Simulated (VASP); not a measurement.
Ta8O19 (a cell with a defect), 27 atoms in the cell. The cell holds a defect, 27 atoms: a = 12.505 Å, b = 6.727 Å, c = 13.272 Å, α = 68.64°, β = 30.07°, γ = 81.29°. 

| Quantity | Value |
| --- | --- |
| Program | VASP 6.6.1 |
| Task | single point |
| Functional | PBEsol |
| Potentials or basis | VASP PAW PBE potentials, release 64 (Ta_pv, O) |
| Cutoff | 520 eV |
| k mesh | 1 × 1 × 1 |
| Occupations | fermi-dirac, width 0.01 eV |
| Spin | no spin polarisation |
| Dipole correction | no |
| Charge | 2 |
| Further INCAR settings | ALGO = Normal; EDIFF = 1e-06; NBANDS = 120; NELECT = 200.0 |

Potentials or basis: VASP PAW PBE potentials, release 64 (Ta_pv, O).

Run with:

```console
$ cat potpaw_PBE.64/Ta_pv/POTCAR potpaw_PBE.64/O/POTCAR > POTCAR
$ mpirun -np 1 vasp_gam > vasp.out
```

Hardware: 1 thread of Intel Xeon 8481C (shared host).

**Question.** Estimate the wall time of this run.

**Answer.** Wall time 3.4 min on 1 thread of Intel Xeon 8481C, with other jobs on the host, peak memory 0.87 GiB. Counts: scf iterations 17, k points 1.
